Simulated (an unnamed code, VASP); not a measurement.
## SrTiO3 in VASP and in the unnamed code

```
Sr Ti O
1.0
    -2.71826    2.71826    3.84532
     2.71826   -2.71826    3.84532
     2.71826    2.71826   -3.84532
Sr Ti O
2 2 6
Direct
  0.75000 0.25000 0.50000
  0.25000 0.75000 0.50000
  0.00000 0.00000 0.00000
  0.50000 0.50000 0.00000
  0.25000 0.25000 0.00000
  0.75000 0.75000 0.00000
  0.72338 0.22338 0.94677
  0.22338 0.27662 0.50000
  0.27662 0.77662 0.05323
  0.77662 0.72338 0.50000
```

Change from the starting cell: volume scaled by 0.96, ions relaxed.

Alike in both runs: functional PBE; k mesh 8 × 8 × 8; occupations fermi-dirac, width 0.02 eV; no spin polarisation.

The unnamed code relaxed the structure, and its values are those at the end. VASP's run is a single point on that final structure, the one shown.

```csv
,VASP,unnamed code
version,VASP 6.6.1,unnamed code
potentials or method,"VASP PAW PBE potentials, release 64 (Sr_sv, Ti_sv, O)","plane-wave PAW, scalar-relativistic"
plane-wave cutoff (eV),520,420
valence electrons in the cell,80,80
```

|  | VASP | unnamed code | unnamed code less VASP |
| --- | --- | --- | --- |
| gap on the k mesh at the Fermi level (eV) | 2.07 | 2.10 | +0.032 |
| pressure (GPa) | 14.4 | 13.6 | -0.77 |

The unnamed code's warnings: stress scf threshold loose.

How long it took:

- unnamed code: 6.9 s of wall time on 4 threads of an AMD EPYC 9R45 (Zen 5), started by `dft run input.yaml --threads 4 --pin off --max-ram 8192MiB --backend cpu --events-out ev --progress --plain --runs-dir out`.

Each time is that of a single run on a host shared with other jobs, which can slow it. The unnamed code's time covers its whole relaxation, of 4 steps. The unnamed code was a development build.
